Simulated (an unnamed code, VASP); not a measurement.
H3C in VASP and in the unnamed code

```
C H
1.0
    15.00000    0.00000    0.00000
     0.00000   15.50000    0.00000
     0.00000    0.00000   16.00000
C H
1 3
Direct
  0.50000 0.50000 0.50000
  0.57237 0.49945 0.49883
  0.46434 0.56092 0.50213
  0.46329 0.43963 0.49905
```

Alike in both runs: functional PBE; k mesh 1 × 1 × 1; occupations gaussian, width 0.005 eV; collinear spin.

The unnamed code relaxed the structure, and its values are those at the end. VASP's run is a single point on that final structure, the one shown.

|  | VASP | unnamed code |
| --- | --- | --- |
| version | VASP 6.6.1 | unnamed code |
| potentials or method | VASP PAW PBE potentials, release 64 (C, H) | scalar-relativistic, plane waves, PAW |
| plane-wave cutoff (eV) | 520 | 420 |
| valence electrons in the cell | 7 | 7 |

|  | VASP | unnamed code | unnamed code less VASP |
| --- | --- | --- | --- |
| gap on the k mesh at the Fermi level (eV) | 2.52 | 2.48 | -0.043 |
| rms of the force components (eV/Å) | 0.009 | 0.000 | -0.0088 |
| net moment per atom (μB) | 0.25 | 0.25 | 0.000 |
| size of the moment on the site where the two differ most (μB) | 0.48 | 0.18 | -0.297 |

Site moments also hang on the region over which each program counts them. With one functional, cell and mesh, what is left measures potentials, basis and numerics.
